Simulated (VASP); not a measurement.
# AgCl (Pm-3m) in VASP: a series of runs

AgCl is run at these levels: PBEsol; tasks: electric field gradients.

Everything below comes from runs of VASP 6.6.1. Logs are shortened: lines on timing, memory, paths and dates and some standing lists are left out, and cuts for length are marked.

## Step 1: The cell of the first run

It takes space group Pm-3m (No. 221, cubic). Conventional cell: a = 3.445 Å, b = 3.445 Å, c = 3.445 Å, α = 90.00°, β = 90.00°, γ = 90.00°. Within 3.9 Å of Ag (site symmetry m-3m) lie 8 Cl at 2.98 Å and 6 Ag at 3.45 Å. Cl (site symmetry m-3m) has 8 Ag at 2.98 Å and 6 Cl at 3.45 Å within 3.9 Å.

## Step 2: Electric field gradients, PBEsol (20.45 Å³/atom)

INCAR

```
  ALGO = Normal
  EDIFF = 1E-8
  ENCUT = 520
  GGA = PS
  ISIF = 2
  ISMEAR = -1
  LASPH = T
  LCHARG = F
  LEFG = T
  LREAL = F
  LWAVE = F
  NBANDS = 16
  NELM = 60
  PREC = Accurate
  SIGMA = 0.01
```

KPOINTS

```
k-points
0
Gamma
  9 9 9
```

POSCAR

```
AgCl
1.0
    3.4453816320      0.0000000000      0.0000000000
    0.0000000000      3.4453816320      0.0000000000
    0.0000000000      0.0000000000      3.4453816320
Ag Cl
1 1
Direct
    0.0000000000      0.0000000000      0.0000000000
    0.5000000000      0.5000000000      0.5000000000
```

Potentials or basis: VASP PAW PBE potentials, release 64 (Ag, Cl).

Run with:

```
$ cat potpaw_PBE.64/Ag/POTCAR potpaw_PBE.64/Cl/POTCAR > POTCAR
$ mpirun -np 1 vasp_std > vasp.out
```

OUTCAR:

```text
EDIFF = 1E-8
   ENCUT = 520
   GGA = PS
   ISIF = 2
   ISMEAR = -1
   LASPH = T
   LREAL = F
   NELM = 60
   PREC = Accurate

 ion  position               nearest neighbor table
   1  0.000  0.000  0.000-   2 2.98   2 2.98   2 2.98   2 2.98   2 2.98   2 2.98   2 2.98   2 2.98

   2  0.500  0.500  0.500-   1 2.98   1 2.98   1 2.98   1 2.98   1 2.98   1 2.98   1 2.98   1 2.98

  LATTYP: Found a simple cubic cell.
 ALAT       =     3.4453816320

  Lattice vectors:

 A1 = (   3.4453816320,   0.0000000000,   0.0000000000)
 A2 = (   0.0000000000,   3.4453816320,   0.0000000000)
 A3 = (   0.0000000000,   0.0000000000,   3.4453816320)

Analysis of symmetry for initial positions (statically):
=====================================================================
 Subroutine PRICEL returns:
 Original cell was already a primitive cell.

 Routine SETGRP: Setting up the symmetry group for a
 simple cubic supercell.

 Subroutine GETGRP returns: Found 48 space group operations
 (whereof 48 operations were pure point group operations)
 out of a pool of 48 trial point group operations.

The static configuration has the point symmetry O_h .

Analysis of symmetry for dynamics (positions and initial velocities):
=====================================================================
 Subroutine PRICEL returns:
 Original cell was already a primitive cell.

 Routine SETGRP: Setting up the symmetry group for a
 simple cubic supercell.

 Subroutine GETGRP returns: Found 48 space group operations
 (whereof 48 operations were pure point group operations)
 out of a pool of 48 trial point group operations.

The dynamic configuration has the point symmetry O_h .

 Subroutine INISYM returns: Found 48 space group operations
 (whereof 48 operations are pure point group operations),
 and found     1 'primitive' translations

----------------------------------------------------------------------------------------

                                     Primitive cell

  volume of cell :      40.8989

  direct lattice vectors                    reciprocal lattice vectors
     3.445381632  0.000000000  0.000000000     0.290243609  0.000000000  0.000000000
     0.000000000  3.445381632  0.000000000     0.000000000  0.290243609  0.000000000
[... 125 lines left out ...]
 Free energy of the ion-electron system (eV)
  ---------------------------------------------------
  ext. energy  EPLUGINS =         0.00000000
  ---------------------------------------------------
  free energy    TOTEN  =        -5.75263397 eV

  energy without entropy =       -5.75263397  energy(sigma->0) =       -5.75263397

 E-fermi :   3.8341     XC(G=0): -10.5647

 val. band max:        3.6367063000   @ k =   0.4444   0.0000   0.0000
 cond. band min:       4.0761907267   @ k =   0.0000   0.0000   0.0000
 fundamental gap:      0.4394844266
 Fermi energy:         3.8341117854

 k-point     1 :       0.0000    0.0000    0.0000
  band No.  band energies     occupation
      1     -10.8443      2.00000
      2       0.9526      2.00000
      3       0.9526      2.00000
      4       1.8899      2.00000
      5       1.8899      2.00000
      6       1.8899      2.00000
[... 433 lines left out ...]
      3       0.1818      2.00000
      4       1.2959      2.00000
      5       1.4633      2.00000
      6       1.6257      2.00000
[... 8 lines left out ...]
     15      17.6091      0.00000
     16      19.4640      0.00000

 [... further k-points ...]

------------------------ aborting loop because EDIFF is reached ----------------------------------------

  FORCE on cell =-STRESS in cart. coord.  units (eV):
  Direction    XX          YY          ZZ          XY          YZ          ZX
  --------------------------------------------------------------------------------------
  -------------------------------------------------------------------------------------
  Total       -1.2905838     -1.2905838     -1.2905838      0.0000000      0.0000000     -0.0000000
  in kB      -50.5574059    -50.5574059    -50.5574059      0.0000000      0.0000000     -0.0000000
  external PRESSURE =     -50.5574059 kB  Pullay stress =       0.0000000 kB

 VOLUME and BASIS-vectors are now :
 -----------------------------------------------------------------------------
  energy-cutoff  :      520.00
  volume of cell :       40.90
      direct lattice vectors                 reciprocal lattice vectors
     3.445381632  0.000000000  0.000000000     0.290243609  0.000000000  0.000000000
     0.000000000  3.445381632  0.000000000     0.000000000  0.290243609  0.000000000
     0.000000000  0.000000000  3.445381632     0.000000000  0.000000000  0.290243609

 POSITION                                       TOTAL-FORCE (eV/Angst)
 -----------------------------------------------------------------------------------
      0.00000      0.00000      0.00000         0.000000      0.000000      0.000000
      1.72269      1.72269      1.72269         0.000000      0.000000      0.000000
 -----------------------------------------------------------------------------------
    total drift:                               -0.000000      0.000000      0.000000

  FREE ENERGIE OF THE ION-ELECTRON SYSTEM (eV)
  ---------------------------------------------------
  free  energy   TOTEN  =        -5.7526339713 eV

  energy  without entropy=       -5.7526339713  energy(sigma->0) =       -5.75263397

 Electric field gradients (V/A^2)
---------------------------------------------------------------------
 ion       V_xx      V_yy      V_zz      V_xy      V_xz      V_yz
---------------------------------------------------------------------
   1      -0.000     0.000    -0.000    -0.000     0.000    -0.000
   2       0.000     0.000     0.000    -0.000     0.000    -0.000
---------------------------------------------------------------------

 Electric field gradients after diagonalization (V/A^2)
 (convention: |V_zz| > |V_xx| > |V_yy|)
----------------------------------------------------------------------
 ion       V_xx      V_yy      V_zz     asymmetry (V_yy - V_xx)/ V_zz
----------------------------------------------------------------------
   1      -0.000    -0.000     0.000       0.066
   2       0.000     0.000     0.000      -0.436
----------------------------------------------------------------------

           NMR quadrupolar parameters

 Cq : quadrupolar parameter    Cq=e*Q*V_zz/h
 eta: asymmetry parameters     (V_yy - V_xx)/ V_zz
 Q  : nuclear electric quadrupole moment in mb (millibarn)
----------------------------------------------------------------------
 ion       Cq(MHz)       eta       Q (mb)
----------------------------------------------------------------------
   1       0.000       0.066       1.000
   2       0.000      -0.436       1.000
----------------------------------------------------------------------
```

OSZICAR:

```text
N       E                     dE             d eps       ncg     rms          rms(c)
DAV:   1     0.100649938620E+03    0.10065E+03   -0.87012E+03  1128   0.103E+03
DAV:   2    -0.227554873176E+01   -0.10293E+03   -0.94666E+02  1408   0.222E+02
DAV:   3    -0.600729503029E+01   -0.37317E+01   -0.37237E+01  1416   0.446E+01
DAV:   4    -0.603233461912E+01   -0.25040E-01   -0.25038E-01  1424   0.396E+00
DAV:   5    -0.603263524886E+01   -0.30063E-03   -0.30063E-03  1376   0.418E-01    0.560E+00
DAV:   6    -0.576330361312E+01    0.26933E+00   -0.42306E-01  1384   0.922E+00    0.374E+00
DAV:   7    -0.575702163003E+01    0.62820E-02   -0.10149E-01  1184   0.209E+00    0.199E+00
DAV:   8    -0.575291448870E+01    0.41071E-02   -0.72541E-03  1368   0.826E-01    0.353E-01
DAV:   9    -0.575260322450E+01    0.31126E-03   -0.58619E-04  1448   0.393E-01    0.813E-02
DAV:  10    -0.575263272810E+01   -0.29504E-04   -0.10566E-04  1288   0.995E-02    0.340E-02
DAV:  11    -0.575263406255E+01   -0.13344E-05   -0.13176E-06  1464   0.947E-03    0.236E-03
DAV:  12    -0.575263398010E+01    0.82446E-07   -0.63286E-08  1400   0.265E-03    0.268E-03
DAV:  13    -0.575263399213E+01   -0.12029E-07   -0.31766E-08  1240   0.146E-03    0.513E-04
DAV:  14    -0.575263397407E+01    0.18061E-07   -0.16233E-09   696   0.297E-04    0.197E-04
DAV:  15    -0.575263397131E+01    0.27628E-08   -0.27647E-10   640   0.158E-04
   1 F= -.57526340E+01 E0= -.57526340E+01  d E =-.184847E-10
```

stdout:

```text
POSCAR found type information on POSCAR AgCl
 POSCAR found :  2 types and       2 ions
 scaLAPACK will be used
 -----------------------------------------------------------------------------
|                                                                             |
|                                                                             |
|     You enforced a specific xc type in the INCAR file but a different       |
|     I HOPE YOU KNOW WHAT YOU ARE DOING!                                     |
|                                                                             |
 -----------------------------------------------------------------------------

 LDA part: xc-table for (Slater+PW92), standard interpolation
 POSCAR, INCAR and KPOINTS ok, starting setup
 FFT: planning ... GRIDC
 FFT: planning ... GRID_SOFT
 FFT: planning ... GRID
 WAVECAR not read
 entering main loop
ion   1

ion   2
```

It took 9.9 s on 1 thread of Intel Xeon 6975P-C (Granite Rapids), shared host; peak memory 0.16 GiB.

What came out:

```
Free energy                             : -5.7526 eV
Pressure                                : -5.1 GPa
Band gap on the k mesh                  : 0.44 eV (least direct gap 1.90 eV)
Largest electric field gradient by atom : under 0.05 V/Å² on every atom
```

Levels at points of the mesh, in eV from the valence-band top:
```tsv
k point	band 7	band 8	band 9	band 10	band 11	band 12
(0.00, 0.00, 0.00)	-1.46	-1.46	-1.46	0.44	9.34	9.34
```

Caveat: the cell stands under tension; semilocal functionals underestimate gaps, and a narrow one can read as zero; the PAW data sets were made with another functional, which shifts forces and pressure a little; an odd mesh through Γ misses points on the zone boundary, where band edges can lie.

## Step 3: Electric field gradients, PBEsol (20.45 Å³/atom)

INCAR

```
SYSTEM = AgCl
PREC = Accurate
ENCUT = 520
EDIFF = 1E-8
ISMEAR = -1
SIGMA = 0.01
LREAL = .False.
LASPH = .True.
NELM = 100
ALGO = Normal
ISIF = 2
LWAVE = .False.
LCHARG = .False.
GGA = PS
LEFG = .True.
NBANDS = 16
```

KPOINTS

```
regular mesh
0
Gamma
  9 9 9
  0 0 0
```

POSCAR is that of step 2.

Potentials or basis: VASP PAW PBE potentials, release 64 (Ag, Cl).

Run with:

```
$ cat potpaw_PBE.64/Ag/POTCAR potpaw_PBE.64/Cl/POTCAR > POTCAR
$ mpirun -np 1 vasp_std > vasp.out
```

OUTCAR:

```text
SYSTEM = AgCl
   PREC = Accurate
   ENCUT = 520
   EDIFF = 1E-8
   ISMEAR = -1
   LREAL = .False.
   LASPH = .True.
   NELM = 100
   ISIF = 2
   GGA = PS

 ion  position               nearest neighbor table
   1  0.000  0.000  0.000-   2 2.98   2 2.98   2 2.98   2 2.98   2 2.98   2 2.98   2 2.98   2 2.98

   2  0.500  0.500  0.500-   1 2.98   1 2.98   1 2.98   1 2.98   1 2.98   1 2.98   1 2.98   1 2.98

  LATTYP: Found a simple cubic cell.
 ALAT       =     3.4453816320

  Lattice vectors:

 A1 = (   3.4453816320,   0.0000000000,   0.0000000000)
 A2 = (   0.0000000000,   3.4453816320,   0.0000000000)
 A3 = (   0.0000000000,   0.0000000000,   3.4453816320)

Analysis of symmetry for initial positions (statically):
=====================================================================
 Subroutine PRICEL returns:
 Original cell was already a primitive cell.

 Routine SETGRP: Setting up the symmetry group for a
 simple cubic supercell.

 Subroutine GETGRP returns: Found 48 space group operations
[... 645 lines left out ...]
     3.445381632  0.000000000  0.000000000     0.290243609  0.000000000  0.000000000
     0.000000000  3.445381632  0.000000000     0.000000000  0.290243609  0.000000000
     0.000000000  0.000000000  3.445381632     0.000000000  0.000000000  0.290243609

 POSITION                                       TOTAL-FORCE (eV/Angst)
 -----------------------------------------------------------------------------------
      0.00000      0.00000      0.00000         0.000000      0.000000      0.000000
      1.72269      1.72269      1.72269         0.000000      0.000000      0.000000
 -----------------------------------------------------------------------------------
    total drift:                               -0.000000      0.000000      0.000000

  FREE ENERGIE OF THE ION-ELECTRON SYSTEM (eV)
  ---------------------------------------------------
  free  energy   TOTEN  =        -5.7526339713 eV

  energy  without entropy=       -5.7526339713  energy(sigma->0) =       -5.75263397

 Electric field gradients (V/A^2)
---------------------------------------------------------------------
 ion       V_xx      V_yy      V_zz      V_xy      V_xz      V_yz
---------------------------------------------------------------------
   1      -0.000     0.000    -0.000    -0.000     0.000    -0.000
   2       0.000     0.000     0.000    -0.000     0.000    -0.000
---------------------------------------------------------------------

 Electric field gradients after diagonalization (V/A^2)
 (convention: |V_zz| > |V_xx| > |V_yy|)
----------------------------------------------------------------------
 ion       V_xx      V_yy      V_zz     asymmetry (V_yy - V_xx)/ V_zz
----------------------------------------------------------------------
   1      -0.000    -0.000     0.000       0.066
   2       0.000     0.000     0.000      -0.436
----------------------------------------------------------------------

           NMR quadrupolar parameters

 Cq : quadrupolar parameter    Cq=e*Q*V_zz/h
 eta: asymmetry parameters     (V_yy - V_xx)/ V_zz
 Q  : nuclear electric quadrupole moment in mb (millibarn)
----------------------------------------------------------------------
 ion       Cq(MHz)       eta       Q (mb)
----------------------------------------------------------------------
   1       0.000       0.066       1.000
   2       0.000      -0.436       1.000
----------------------------------------------------------------------
```

It took 9.6 s on 1 thread of Intel Xeon 6975P-C (Granite Rapids), shared host; peak memory 0.17 GiB.

What came out:

- Free energy: -5.7526 eV
- Pressure: -5.1 GPa
- Band gap on the k mesh: 0.44 eV (least direct gap 1.90 eV)
- Largest electric field gradient by atom: under 0.05 V/Å² on every atom

Caveat: the cell stands under tension; semilocal functionals underestimate gaps, and a narrow one can read as zero; the PAW data sets were made with another functional, which shifts forces and pressure a little; an odd mesh through Γ misses points on the zone boundary, where band edges can lie.
